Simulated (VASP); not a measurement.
Set up this calculation in VASP 6.6.1, as the native input.

* Task: single point
* Functional: r2SCAN
* Potentials or basis: VASP PAW PBE potentials, release 64 (Zr_sv, B)
* Cutoff: 520 eV
* k mesh: 12 × 12 × 12
* Occupations: gaussian, width 0.05 eV
* Spin: no spin polarisation
* Dipole correction: no
* Further INCAR settings: ALGO = Normal; EDIFF = 1e-06; NBANDS = 14

The system is ZrB.

```
Zr B
1.0
     0.00236    2.45212    2.49159
     2.45742    0.00509    2.48885
     2.46476    2.45673   -0.00225
Zr B
1 1
Cartesian
  2.5090 2.3424 2.2739
  -0.0467 0.1145 0.2152
```

This cell differs from its parent crystal: atoms moved at random and the cell strained at random.

These files were run (other wordings do the same):

POSCAR

```
ZrB
1.0
    0.0023569100      2.4521201991      2.4915877056
    2.4574163979      0.0050932331      2.4888513825
    2.4647620448      2.4567295228     -0.0022524138
Zr B
1 1
Direct
    0.4239591159      0.4896985188      0.5293003416
    0.0760408841      0.0103014812     -0.0293003416
```

INCAR.step1

```
PREC     = Accurate       # precision mode
ENCUT    = 520            # plane-wave cutoff, eV
ISMEAR   = 0              # smearing method
SIGMA    = 0.05           # smearing width, eV
LREAL    = F              # projectors in reciprocal space
LASPH    = T              # aspherical terms in the spheres
NELM     = 100            # most SCF steps
NBANDS   = 14             # bands
GGA      = PE             # functional
ALGO     = Normal         # electronic algorithm
EDIFF    = 1E-4           # SCF threshold, eV
LWAVE    = T              # write WAVECAR
LCHARG   = F              # write CHGCAR
```

INCAR.step2

```
PREC     = Accurate       # precision mode
ENCUT    = 520            # plane-wave cutoff, eV
EDIFF    = 1E-6           # SCF threshold, eV
ISMEAR   = 0              # smearing method
SIGMA    = 0.05           # smearing width, eV
LREAL    = F              # projectors in reciprocal space
LASPH    = T              # aspherical terms in the spheres
NELM     = 100            # most SCF steps
ALGO     = Normal         # electronic algorithm
ISIF     = 2              # what is computed and relaxed
LWAVE    = F              # write WAVECAR
LCHARG   = T              # write CHGCAR
METAGGA  = R2SCAN         # meta-GGA
LMIXTAU  = T            
LELF     = T              # ELF
LVHAR    = T            
NBANDS   = 14             # bands
ISTART   = 1
```

KPOINTS

```
Automatic mesh
0
Gamma
  12 12 12
```

Potentials or basis: VASP PAW PBE potentials, release 64 (Zr_sv, B).

The run is started by

```bash
$ cat potpaw_PBE.64/Zr_sv/POTCAR potpaw_PBE.64/B/POTCAR > POTCAR
$ cp INCAR.step1 INCAR
$ mpirun -np 1 vasp_std > vasp.out
$ cp INCAR.step2 INCAR
$ mpirun -np 1 vasp_std > vasp.out
```

Results of the run:

```
Pressure               : 8.1 GPa
Largest force          : 3.919 eV/Å
Band gap on the k mesh : zero (an odd number of electrons rules out a gap without spin polarisation)
```

Caveat: the cell differs from its parent crystal (atoms moved at random and the cell strained at random); the cell stands under pressure; the PAW data sets were made with another functional, which shifts forces and pressure a little.

It took 8.3 min on 1 thread of Intel(R) Xeon(R) 6975P-C (Granite Rapids), on a shared host, peak memory 0.48 GiB.
